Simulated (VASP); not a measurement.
Set up this calculation in VASP 6.6.1, as the native input.

* Task: single point
* Functional: PBEsol
* Potentials or basis: VASP PAW PBE potentials, release 64 (Mn_pv)
* Cutoff: 520 eV
* k mesh: 21 × 21 × 12
* Occupations: gaussian, width 0.15 eV
* Spin: no spin polarisation
* Dipole correction: no
* Further INCAR settings: ALGO = Fast; EDIFF = 1e-06; NBANDS = 20

The structure of Mn lies in POSCAR:

```
Mn
1.0
    2.5581551436      0.0000000000      0.0000000000
   -1.2790775718      2.2154273412      0.0000000000
    0.0000000000      0.0000000000      4.0261950000
Mn
2
Direct
    0.6666666667      0.3333333333      0.7500000000
    0.3333333333      0.6666666667      0.2500000000
```

This cell differs from its parent crystal: strain +0.030 along x and y, +0.000 along z.

The input as run:

INCAR

```
PREC = Accurate
ENCUT = 520
EDIFF = 1E-6
ISMEAR = 0
SIGMA = 0.15
LREAL = F
LASPH = T
NELM = 60
ALGO = Fast
ISIF = 2
LWAVE = F
LCHARG = F
GGA = PS
NBANDS = 20
```

KPOINTS

```
regular mesh
0
Gamma
  21 21 12
```

Potentials or basis: VASP PAW PBE potentials, release 64 (Mn_pv).

Launch:

```bash
$ cat potpaw_PBE.64/Mn_pv/POTCAR > POTCAR
$ mpirun -np 1 vasp_std > vasp.out
```

Results of the run:

```
Pressure               : -24.7 GPa
Band gap on the k mesh : zero (band 13 reaches 10.28 eV, above the bottom of band 14 at 8.38 eV)
```

Caveat: the cell differs from its parent crystal (strain +0.030 along x and y, +0.000 along z); the PAW data sets were made with another functional, which shifts forces and pressure a little; the run has no spin polarisation.

Wall time 59 s on 1 thread of Intel(R) Xeon(R) 6975P-C (Granite Rapids), with other jobs on the host, peak memory 0.22 GiB.
